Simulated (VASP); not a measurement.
# PN: relaxation of cell and atoms with PBE+D3(BJ)

PN:

```xyz
2
Lattice="2.6415 0.0000 0.0000 0.0000 2.6415 0.0000 0.0000 0.0000 2.6415" Properties=species:S:1:pos:R:3 pbc="T T T"
P     0.0000    0.0000    0.0000
N     1.3207    1.3207    1.3207
```

The cell was generated, and may not be a known phase.

```json
{
 "Program": "VASP 6.6.1",
 "Task": "relaxation of cell and atoms",
 "Functional": "PBE",
 "Dispersion": "D3(BJ)",
 "Potentials or basis": "VASP PAW PBE potentials, release 64 (P, N)",
 "Cutoff": "600 eV",
 "k mesh": "20 × 20 × 20",
 "Occupations": "gaussian, width 0.1 eV",
 "Spin": "no spin polarisation",
 "Dipole correction": "no",
 "Further INCAR settings": "ALGO = Normal; EDIFF = 1e-07; IBRION = 2; EDIFFG = -0.01; NSW = 100; ISIF = 3"
}
```

* Pressure after relaxing: -0.1 GPa
* Band gap on the k mesh: zero (bands 5 and 6 overlap by 4.63 eV)
* Dispersion energy per atom: -0.358 eV

Final structure:
```
P N
1.0
     2.64146    0.00000    0.00000
     0.00000    2.64146    0.00000
     0.00000    0.00000    2.64146
P N
1 1
Cartesian
  0.0000 0.0000 0.0000
  1.3207 1.3207 1.3207
```

Levels at points of the mesh, in eV from the Fermi level:
```csv
k point,band 3,band 4,band 5,band 6,band 7,band 8
"(0.00, 0.00, 0.00)",-3.10,-3.10,-3.10,5.01,5.01,7.72
"(0.50, 0.00, 0.00)",-1.13,-1.13,-0.26,1.83,4.16,4.16
"(0.50, 0.50, 0.00)",-9.05,-9.05,-0.09,4.97,4.97,6.33
"(0.50, 0.50, 0.50)",-5.23,-5.23,-5.10,-3.56,-3.56,-3.56
```

It took 24 s on 1 thread of Intel Xeon 8259CL (shared host), peak memory 0.19 GiB.

Caveat: the relaxation stopped at its first step, so nothing moved.
